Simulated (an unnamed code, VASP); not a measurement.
# SiO2: VASP beside the unnamed code

Contents of INCAR:

```
SYSTEM = SiO2
PREC = Accurate
ENCUT = 600
EDIFF = 1E-6
ISMEAR = 0
SIGMA = 0.01
LREAL = .FALSE.
LASPH = .TRUE.
NELM = 120
ALGO = Normal
ISIF = 2
LWAVE = .FALSE.
LCHARG = .FALSE.
GGA = PE
NBANDS = 15
GGA_COMPAT = .FALSE.
```

Contents of KPOINTS:

```
regular mesh
0
G
  6 6 6
  0 0 0
```

File POSCAR:

```
SiO2
1.0
    0.0000000000      2.2641691167      2.2641691167
    2.2641691167      0.0000000000      2.2641691167
    2.2641691167      2.2641691167      0.0000000000
Si O
1 2
Direct
    0.0000000000      0.0000000000      0.0000000000
    0.2500000000      0.2500000000      0.2500000000
    0.7500000000      0.7500000000      0.7500000000
```

Input for the unnamed code:

```yaml
crystal:
  lattice:
    - [0.0, 2.2641691167, 2.2641691167]
    - [2.2641691167, 0.0, 2.2641691167]
    - [2.2641691167, 2.2641691167, 0.0]
  atoms:
    - { symbol: Si, position: [0.0, 0.0, 0.0] }
    - { symbol: O, position: [0.25, 0.25, 0.25] }
    - { symbol: O, position: [0.75, 0.75, 0.75] }
kpoints:
  mp_grid: { grid: [6, 6, 6] }
hamiltonian:
  xc: pbe
scf:
  occupations: { method: fixed }
  n_extra_bands: 4
output:
  forces: true
  stress: true
  eigenvalues: true
accuracy: high
```

Alike in both runs: task single point; functional PBE; k mesh 6 × 6 × 6; no spin polarisation.

|  | VASP | unnamed code |
| --- | --- | --- |
| version | VASP 6.6.1 | unnamed code |
| potentials or method | VASP PAW PBE potentials, release 64 (Si, O) | plane waves |
| plane-wave cutoff (eV) | 600 | 420 |
| occupations | gaussian, width 0.01 eV | fixed |
| valence electrons in the cell | 16 | 16 |

|  | VASP | unnamed code | unnamed code less VASP |
| --- | --- | --- | --- |
| gap on the k mesh at the Fermi level (eV) | 2.06 | 2.09 | +0.027 |
| pressure (GPa) | 10.0 | 9.9 | -0.02 |

Time and hardware:

|  | VASP | unnamed code |
| --- | --- | --- |
| wall time | not given | 3 s |
| run on | 1 core | 4 threads |
| processor | Intel Xeon 8259CL | not recorded |
| launch command | `mpirun -np 1 vasp_std > vasp.out` | `dft run input.yaml --threads 4 --pin off --max-ram 3686MiB --backend cpu --events-out ev --progress --plain --runs-dir out` |

Each run was timed once on a shared host, so it is rough. A run may also have computed things that aren't shown. The unnamed code was a development build.
